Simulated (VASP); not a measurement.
# NbC (Niobocarbide) (Fm-3m) in VASP: settings compared, part 2 of 2

VASP 6.6.1.

## Step 4: Single point, PBE

This run uses another cell than the first one, of 10.71 Å³/atom, 0.960 times its volume.

Contents of INCAR:

```
SYSTEM = NbC
PREC = Accurate
ENCUT = 600
EDIFF = 1E-6
ISMEAR = -1
SIGMA = 0.05
LREAL = .False.
LASPH = .True.
NELM = 120
ALGO = Normal
ISIF = 2
LWAVE = .False.
LCHARG = .False.
GGA = PE
NBANDS = 16
GGA_COMPAT = .False.
```

Contents of KPOINTS:

```
Automatic mesh
0
Gamma
  10 10 10
  0 0 0
```

Contents of POSCAR:

```
NbC
1.0
    0.0000000000      2.2043496763      2.2043496763
    2.2043496763      0.0000000000      2.2043496763
    2.2043496763      2.2043496763      0.0000000000
Nb C
1 1
Direct
    0.0000000000      0.0000000000      0.0000000000
    0.5000000000      0.5000000000      0.5000000000
```

Potentials or basis: VASP PAW PBE potentials, release 64 (Nb_sv, C).

The run is started by

```bash
> cat potpaw_PBE.64/Nb_sv/POTCAR potpaw_PBE.64/C/POTCAR > POTCAR
> mpirun -np 1 vasp_std > vasp.out
```

OUTCAR:

```text
SYSTEM = NbC
   PREC = Accurate
   ENCUT = 600
   EDIFF = 1E-6
   ISMEAR = -1
   LREAL = .False.
   LASPH = .True.
   NELM = 120
   ISIF = 2
   GGA = PE

 ion  position               nearest neighbor table
   1  0.000  0.000  0.000-   2 2.20   2 2.20   2 2.20   2 2.20   2 2.20   2 2.20
   2  0.500  0.500  0.500-   1 2.20   1 2.20   1 2.20   1 2.20   1 2.20   1 2.20

  LATTYP: Found a face centered cubic cell.
 ALAT       =     4.4086993526

  Lattice vectors:

 A1 = (   0.0000000000,   2.2043496763,   2.2043496763)
 A2 = (   2.2043496763,   0.0000000000,   2.2043496763)
 A3 = (   2.2043496763,   2.2043496763,   0.0000000000)

Analysis of symmetry for initial positions (statically):
=====================================================================
 Subroutine PRICEL returns:
 Original cell was already a primitive cell.

 Routine SETGRP: Setting up the symmetry group for a
 face centered cubic supercell.

 Subroutine GETGRP returns: Found 48 space group operations
 (whereof 48 operations were pure point group operations)
 out of a pool of 48 trial point group operations.

The static configuration has the point symmetry O_h .

Analysis of symmetry for dynamics (positions and initial velocities):
=====================================================================
 Subroutine PRICEL returns:
 Original cell was already a primitive cell.

 Routine SETGRP: Setting up the symmetry group for a
 face centered cubic supercell.

 Subroutine GETGRP returns: Found 48 space group operations
 (whereof 48 operations were pure point group operations)
 out of a pool of 48 trial point group operations.

The dynamic configuration has the point symmetry O_h .

 Subroutine INISYM returns: Found 48 space group operations
 (whereof 48 operations are pure point group operations),
 and found     1 'primitive' translations

----------------------------------------------------------------------------------------

[... 111 lines left out ...]
     AMIX     =   0.40;   BMIX     =  1.00
     AMIX_MAG =   1.60;   BMIX_MAG =  1.00
  volume/ion in A,a.u.               =      10.71        72.28
  Fermi-wavevector in a.u.,A,eV,Ry     =   1.515656  2.864175 31.255483  2.297213
  Thomas-Fermi vector in A             =   2.625151
   LORBIT       =      0    0 simple, 1 ext, 2 COOP (PROOUT), +10 PAW based schemes
   GGA     = PE    functional components
   LHFCALC =     F    Hartree Fock is set to
   AEXX    =    0.0000 exact exchange contribution
   IVDW    =     0    specifies the selected vdW correction
   LEPSILON=     F    determine dielectric tensor
   LRPA    =     F    only Hartree local field effects (RPA)
 non-spin polarized calculation
  energy-cutoff  :      600.00
  volume of cell :       21.42
 maximum number of plane-waves:       728
 NGX is ok and might be reduce to    28
   NGX = 13   NGY = 13   NGZ = 13

 number of electron      17.0000000 magnetization

 Free energy of the ion-electron system (eV)
  ---------------------------------------------------
  ext. energy  EPLUGINS =         0.00000000
  ---------------------------------------------------
  free energy    TOTEN  =       -20.50373499 eV

  energy without entropy =      -20.50106027  energy(sigma->0) =      -20.50239763

 E-fermi :  13.1249     XC(G=0): -13.3067

 val. band max:       13.0189655686   @ k =  -0.4000   0.4000   0.1000
 cond. band min:      13.2959959295   @ k =  -0.2000   0.2000   0.0000
 fundamental gap:      0.2770303609
 Fermi energy:        13.1248837759

 k-point     1 :       0.0000    0.0000    0.0000
  band No.  band energies     occupation
      1     -42.5058      2.00000
      2     -18.1774      2.00000
      3     -18.1774      2.00000
      4     -18.1774      2.00000
      5      -0.4746      2.00000
      6      11.8085      2.00000
[... 433 lines left out ...]
      3     -18.4595      2.00000
      4     -18.4293      2.00000
      5       1.2812      2.00000
      6       7.8757      2.00000
[... 8 lines left out ...]
     15      26.3494      0.00000
     16      29.0602      0.00000

 [... further k-points ...]

------------------------ aborting loop because EDIFF is reached ----------------------------------------

  FORCE on cell =-STRESS in cart. coord.  units (eV):
  Direction    XX          YY          ZZ          XY          YZ          ZX
  --------------------------------------------------------------------------------------
  -------------------------------------------------------------------------------------
  Total        2.1964537      2.1964537      2.1964537      0.0000000      0.0000000      0.0000000
  in kB      164.2711065    164.2711065    164.2711065      0.0000000      0.0000000      0.0000000
  external PRESSURE =     164.2711065 kB  Pullay stress =       0.0000000 kB

 VOLUME and BASIS-vectors are now :
 -----------------------------------------------------------------------------
  energy-cutoff  :      600.00
  volume of cell :       21.42
      direct lattice vectors                 reciprocal lattice vectors
     0.000000000  2.204349676  2.204349676    -0.226824267  0.226824267  0.226824267
     2.204349676  0.000000000  2.204349676     0.226824267 -0.226824267  0.226824267
     2.204349676  2.204349676  0.000000000     0.226824267  0.226824267 -0.226824267

 POSITION                                       TOTAL-FORCE (eV/Angst)
 -----------------------------------------------------------------------------------
      0.00000      0.00000      0.00000        -0.000000     -0.000000      0.000000
      2.20435      2.20435      2.20435         0.000000      0.000000     -0.000000
 -----------------------------------------------------------------------------------
    total drift:                               -0.000000      0.000000      0.000000

  FREE ENERGIE OF THE ION-ELECTRON SYSTEM (eV)
  ---------------------------------------------------
  free  energy   TOTEN  =       -20.5037349874 eV

  energy  without entropy=      -20.5010602658  energy(sigma->0) =      -20.50239763
```

stdout:

```text
POSCAR found type information on POSCAR NbC
 POSCAR found :  2 types and       2 ions
 scaLAPACK will be used
 LDA part: xc-table for (Slater+PW92), standard interpolation
 POSCAR, INCAR and KPOINTS ok, starting setup
 FFT: planning ... GRIDC
 FFT: planning ... GRID_SOFT
 FFT: planning ... GRID
 WAVECAR not read
 entering main loop
```

Wall time 11 s (1 thread of Intel Xeon 6975P-C (Granite Rapids), shared host); peak memory 0.16 GiB.

Results:

```
Free energy : -20.5037 eV
Pressure    : 16.4 GPa
```

## Step 5: Overview

| level | spin | cell | k mesh | smearing | gap on the mesh (eV) | pressure (GPa) |
| --- | --- | --- | --- | --- | --- | --- |
| PBEsol | non-collinear, zero start, SOC | a = 3.160 Å, angles 60.0°, 2 atoms | 8 × 8 × 8 | fermi-dirac 0.05 eV | - | -4.5 |
| BLYP+D4 | off | a = 3.160 Å, angles 60.0°, 2 atoms | 10 × 10 × 10 | fermi-dirac 0.1 eV | none | 3.7 |
| PBE | off | a = 3.117 Å, angles 60.0°, 2 atoms | 10 × 10 × 10 | fermi-dirac 0.05 eV | none | 16.4 |

Alike in all rows: task single point; potentials or basis VASP PAW PBE potentials, release 64 (Nb_sv, C); cutoff (eV) 600.

Caveats: the PAW data sets were made with another functional, which shifts forces and pressure a little (some runs); pairwise dispersion overbinds metals, which lowers pressure and volume (some runs).

Absolute energies hang on the potentials; compare differences alone.
